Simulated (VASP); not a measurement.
A run of VASP 6.6.1 is set up as follows.

INCAR

```
SYSTEM = SrZr2CuO6
PREC = Accurate
ENCUT = 520
EDIFF = 1E-6
ISMEAR = -1
SIGMA = 0.05
LREAL = .FALSE.
LASPH = .TRUE.
NELM = 120
ALGO = Normal
ISIF = 2
LWAVE = .FALSE.
LCHARG = .TRUE.
GGA = PS
LELF = .TRUE.
LVHAR = .TRUE.
NBANDS = 52
NELECT = 82.0
GGA_COMPAT = .FALSE.
```

Contents of KPOINTS:

```
Automatic mesh
0
Gamma
  2 2 2
  0.5 0.5 0.5
```

File POSCAR:

```
SrZr2CuO6
1.0
    8.2600000000      0.0000000000      0.0000000000
    0.0000000000      4.1300000000      0.0000000000
    0.0000000000      0.0000000000      4.1300000000
Sr Cu Zr O
1 1 2 6
Direct
    0.0001690000      0.0389950000      0.0026990000
    0.4953000000      0.9854150000      0.9862120000
    0.2537450000      0.4864530000      0.5041350000
    0.7482140000      0.5105350000      0.5031590000
    0.2399180000      0.5394790000      0.0020920000
    0.7522760000      0.5184250000      0.9945100000
    0.0160700000      0.4948370000      0.5303420000
    0.5061960000      0.4983130000      0.5328180000
    0.2645670000      0.0058410000      0.4971820000
    0.7603750000      0.9882120000      0.5048480000
```

Potentials or basis: VASP PAW PBE potentials, release 64 (Sr_sv, Cu, Zr_sv, O).

Command:

```bash
$ cat potpaw_PBE.64/Sr_sv/POTCAR potpaw_PBE.64/Cu/POTCAR potpaw_PBE.64/Zr_sv/POTCAR potpaw_PBE.64/O/POTCAR > POTCAR
$ mpirun -np 1 vasp_std > vasp.out
```

(1) Estimate the largest force.

Answers

(1) 3.075 eV/Å.

Caveat: the k points lie up to 0.76 Å⁻¹ apart; the cell carries a net charge on a neutralising background, which shifts energy and pressure; the PAW data sets were made with another functional, which shifts forces and pressure a little.

Time and hardware: the PBEsol single point behind this (10 atoms in its input) took 51 s on one MPI rank of Intel Xeon (Emerald Rapids). The host was shared, so the time is rough.
